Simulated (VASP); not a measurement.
# La2O3 (P-3m1) in VASP: single point with r2SCAN

Aim: the single point of La2O3 with r2SCAN.

Program: VASP 6.6.1. These are calculated values, not measurements. Logs are shortened: lines on timing, memory, paths and dates and some standing lists are left out, and cuts for length are marked.

### Step 1. The cell of the first run

It takes space group P-3m1 (No. 164, trigonal). The conventional cell has a = 3.941 Å, b = 3.941 Å, c = 6.188 Å, α = 90.00°, β = 90.00°, γ = 120.00°. Within 3.1 Å of La (site symmetry 3m) lie 7 O at 2.37 to 2.74 Å. Within 3.2 Å of O (site symmetry 3m) lie 4 La at 2.37 to 2.46 Å and 6 O at 2.90 to 3.16 Å. O (site symmetry -3m) has 6 La at 2.74 Å and 6 O at 3.16 Å within 3.6 Å.

### Step 2. Single point, r2SCAN

The input, POSCAR:

```
La2O3
1.0
    3.9405726867     -0.0000000300      0.0000000000
   -1.9702863167      3.4126360667      0.0000000000
    0.0000000000      0.0000000000      6.1878594200
La O
2 3
Direct
    0.6666666667      0.3333333333      0.7526292200
    0.3333333333      0.6666666667      0.2473707800
    0.6666666667      0.3333333333      0.3546877200
    0.3333333333      0.6666666667      0.6453122800
    0.0000000000      0.0000000000      0.0000000000
```

The input, INCAR.step1:

```
  PREC = Accurate
  ENCUT = 660
  ISMEAR = -1
  SIGMA = 0.01
  LREAL = F
  LASPH = T
  NELM = 200
  NBANDS = 28
  GGA = PE
  ALGO = Normal
  EDIFF = 1E-5
  LWAVE = T
  LCHARG = F
  GGA_COMPAT = F
  LMAXMIX = 6
```

The input, INCAR.step2:

```
  PREC = Accurate
  ENCUT = 660
  EDIFF = 1E-6
  ISMEAR = -1
  SIGMA = 0.01
  LREAL = F
  LASPH = T
  NELM = 200
  ALGO = Normal
  ISIF = 2
  LWAVE = F
  LCHARG = T
  METAGGA = R2SCAN
  LMIXTAU = T
  LELF = T
  LVHAR = T
  NBANDS = 28
  ISTART = 1
  GGA_COMPAT = F
  LMAXMIX = 6
```

The input, KPOINTS:

```
regular mesh
0
Gamma
  3 3 2
```

Potentials or basis: VASP PAW PBE potentials, release 64 (La, O).

Launch:

```sh
cat potpaw_PBE.64/La/POTCAR potpaw_PBE.64/O/POTCAR > POTCAR
cp INCAR.step1 INCAR
mpirun -np 1 vasp_std > vasp.out
cp INCAR.step2 INCAR
mpirun -np 1 vasp_std > vasp.out
```

OUTCAR:

```text
PREC = Accurate
   ENCUT = 660
   EDIFF = 1E-6
   ISMEAR = -1
   LREAL = F
   LASPH = T
   NELM = 200
   ISIF = 2
   METAGGA = R2SCAN
   ISTART = 1

 ion  position               nearest neighbor table
   1  0.667  0.333  0.753-   4 2.37   4 2.37   4 2.37   3 2.46   5 2.74   5 2.74   5 2.74
   2  0.333  0.667  0.247-   3 2.37   3 2.37   3 2.37   4 2.46   5 2.74   5 2.74   5 2.74
   3  0.667  0.333  0.355-   2 2.37   2 2.37   2 2.37   1 2.46
   4  0.333  0.667  0.645-   1 2.37   1 2.37   1 2.37   2 2.46
   5  0.000  0.000  0.000-   1 2.74   2 2.74   2 2.74   1 2.74   1 2.74   2 2.74

  LATTYP: Found a hexagonal cell.
 ALAT       =     3.9405726867
 C/A-ratio  =     1.5702944501

  Lattice vectors:

 A1 = (   3.9405726867,  -0.0000000300,   0.0000000000)
 A2 = (  -1.9702863167,   3.4126360667,   0.0000000000)
 A3 = (   0.0000000000,   0.0000000000,   6.1878594200)

Analysis of symmetry for initial positions (statically):
=====================================================================
 Subroutine PRICEL returns:
 Original cell was already a primitive cell.

 Routine SETGRP: Setting up the symmetry group for a
 hexagonal supercell.

 Subroutine GETGRP returns: Found 12 space group operations
 (whereof 12 operations were pure point group operations)
 out of a pool of 24 trial point group operations.

The static configuration has the point symmetry D_3d.

Analysis of symmetry for dynamics (positions and initial velocities):
=====================================================================
 Subroutine PRICEL returns:
 Original cell was already a primitive cell.

 Routine SETGRP: Setting up the symmetry group for a
 hexagonal supercell.

 Subroutine GETGRP returns: Found 12 space group operations
 (whereof 12 operations were pure point group operations)
 out of a pool of 24 trial point group operations.

The dynamic configuration has the point symmetry D_3d.

 Subroutine INISYM returns: Found 12 space group operations
 (whereof 12 operations are pure point group operations),
 and found     1 'primitive' translations

----------------------------------------------------------------------------------------

                                     Primitive cell

  volume of cell :      83.2127

  direct lattice vectors                    reciprocal lattice vectors
     3.940572687 -0.000000030  0.000000000     0.253770222  0.146514303  0.000000000
    -1.970286317  3.412636067  0.000000000     0.000000002  0.293028610  0.000000000
     0.000000000  0.000000000  6.187859420     0.000000000  0.000000000  0.161606774

  length of vectors
[... 73 lines left out ...]
   IBRION =     -1    ionic relax: 0-MD 1-quasi-New 2-CG
   NFREE  =      0    steps in history (QN), initial steepest desc. (CG)
   ISIF   =      2    stress and relaxation
   ISYM   =      2    0-nonsym 1-usesym 2-fastsym
   POTIM  = 0.5000    time-step for ionic-motion
   TEBEG  =    0.0;   TEEND  =   0.0 temperature during run
   PSTRESS=    0.0 pullay stress
   NELECT =      40.0000    total number of electrons
   NUPDOWN=      -1.0000    fix difference up-down
   EMIN   =  10.00;   EMAX   =-10.00  energy-range for DOS
   EFERMI =   0.00;   METHOD = LEGACY
   ISMEAR =    -1;   SIGMA  =   0.01  broadening in eV -4-tet -1-fermi 0-gaus
   EFERMI_NEDOS =   21; number of points for ismear=-14 and -15
   IALGO  =     38    algorithm
   IMIX   =      4    mixing-type and parameters
     AMIX     =   0.40;   BMIX     =  1.00
     AMIX_MAG =   1.60;   BMIX_MAG =  1.00
  volume/ion in A,a.u.               =      16.64       112.31
  Fermi-wavevector in a.u.,A,eV,Ry     =   1.282424  2.423430 22.376289  1.644611
  Thomas-Fermi vector in A             =   2.414736
   LORBIT       =      0    0 simple, 1 ext, 2 COOP (PROOUT), +10 PAW based schemes
   METAGGA = R2SCAN    functional components
   LHFCALC =     F    Hartree Fock is set to
   AEXX    =    0.0000 exact exchange contribution
   IVDW    =     0    specifies the selected vdW correction
   LEPSILON=     F    determine dielectric tensor
   LRPA    =     F    only Hartree local field effects (RPA)
 non-spin polarized calculation
  energy-cutoff  :      660.00
  volume of cell :       83.21
 maximum number of plane-waves:      3223
 NGX is ok and might be reduce to    36

 number of electron      40.0000004 magnetization

 Free energy of the ion-electron system (eV)
  ---------------------------------------------------
  ext. energy  EPLUGINS =         0.00000000
  ---------------------------------------------------
  free energy    TOTEN  =       -96.06907265 eV

  energy without entropy =      -96.06907265  energy(sigma->0) =      -96.06907265

 E-fermi :   5.8300     XC(G=0): -11.0077

 val. band max:        5.4803009886   @ k =   0.3333  -0.0000   0.5000
 cond. band min:       9.7860836762   @ k =   0.3333   0.3333   0.0000
 fundamental gap:      4.3057826876
 Fermi energy:         5.8299780182

 k-point     1 :       0.0000    0.0000    0.0000
  band No.  band energies     occupation
      1     -25.2232      2.00000
      2     -24.9927      2.00000
      3     -12.2180      2.00000
      4     -11.1131      2.00000
      5     -10.5902      2.00000
      6      -8.2157      2.00000
[... 175 lines left out ...]
     27      11.5079      0.00000
     28      11.5474      0.00000

------------------------ aborting loop because EDIFF is reached ----------------------------------------

  FORCE on cell =-STRESS in cart. coord.  units (eV):
  Direction    XX          YY          ZZ          XY          YZ          ZX
  --------------------------------------------------------------------------------------
  -------------------------------------------------------------------------------------
  Total       -1.0291187     -1.0291187     -1.0231928     -0.0000000      0.0000000      0.0000000
  in kB      -19.8146450    -19.8146450    -19.7005486     -0.0000000      0.0000000      0.0000000
  external PRESSURE =     -19.7766129 kB  Pullay stress =       0.0000000 kB

 VOLUME and BASIS-vectors are now :
 -----------------------------------------------------------------------------
  energy-cutoff  :      660.00
  volume of cell :       83.21
      direct lattice vectors                 reciprocal lattice vectors
     3.940572687 -0.000000030  0.000000000     0.253770222  0.146514303  0.000000000
    -1.970286317  3.412636067  0.000000000     0.000000002  0.293028610  0.000000000
     0.000000000  0.000000000  6.187859420     0.000000000  0.000000000  0.161606774

 POSITION                                       TOTAL-FORCE (eV/Angst)
 -----------------------------------------------------------------------------------
      1.97029      1.13755      4.65716         0.000000      0.000000     -0.021927
      0.00000      2.27509      1.53070         0.000000     -0.000000      0.021927
      1.97029      1.13755      2.19476        -0.000000      0.000000     -0.023574
      0.00000      2.27509      3.99310         0.000000     -0.000000      0.023574
      0.00000      0.00000      0.00000         0.000000      0.000000      0.000000
 -----------------------------------------------------------------------------------
    total drift:                                0.000000      0.000000     -0.000000

  FREE ENERGIE OF THE ION-ELECTRON SYSTEM (eV)
  ---------------------------------------------------
  free  energy   TOTEN  =       -96.0690726452 eV

  energy  without entropy=      -96.0690726452  energy(sigma->0) =      -96.06907265
```

OUTCAR.step1:

```text
PREC = Accurate
   ENCUT = 660
   ISMEAR = -1
   LREAL = F
   LASPH = T
[... 397 lines left out ...]
      0.00000      2.27509      1.53070        -0.000000      0.000000      0.038500
      1.97029      1.13755      2.19476        -0.000000      0.000000     -0.025653
      0.00000      2.27509      3.99310         0.000000     -0.000000      0.025653
      0.00000      0.00000      0.00000         0.000000      0.000000      0.000000
 -----------------------------------------------------------------------------------
    total drift:                                0.000000      0.000000     -0.000000

  FREE ENERGIE OF THE ION-ELECTRON SYSTEM (eV)
  ---------------------------------------------------
  free  energy   TOTEN  =       -41.8403998286 eV

  energy  without entropy=      -41.8403998286  energy(sigma->0) =      -41.84039983
```

Run time: 6.2 min. Hardware: 1 thread of Intel Xeon (Emerald Rapids), shared host; peak memory 0.29 GiB.

Results:

```
Free energy            : -96.0691 eV
Pressure               : -2.0 GPa
Largest force          : 0.024 eV/Å
Band gap on the k mesh : 4.31 eV (least direct gap 4.36 eV)
```

Forces on the atoms (eV/Å):
```
La   0.000  0.000 -0.022
La   0.000  0.000  0.022
O    0.000  0.000 -0.024
O    0.000  0.000  0.024
O    0.000  0.000  0.000
```

Levels at points of the mesh, in eV from the valence-band top:
| k point | band 17 | band 18 | band 19 | band 20 | band 21 | band 22 | band 23 | band 24 |
| --- | --- | --- | --- | --- | --- | --- | --- | --- |
| (0.00, 0.00, 0.00) | -1.54 | -0.29 | -0.29 | -0.03 | 4.80 | 5.21 | 5.21 | 5.72 |
| (0.00, 0.00, 0.50) | -0.90 | -0.68 | -0.20 | -0.20 | 5.25 | 5.35 | 5.35 | 5.50 |

Caveat: the k points lie up to 0.61 Å⁻¹ apart; the PAW data sets were made with another functional, which shifts forces and pressure a little; spin-orbit coupling is left out, which moves the levels of the heavy elements. A k mesh can miss the band edges.
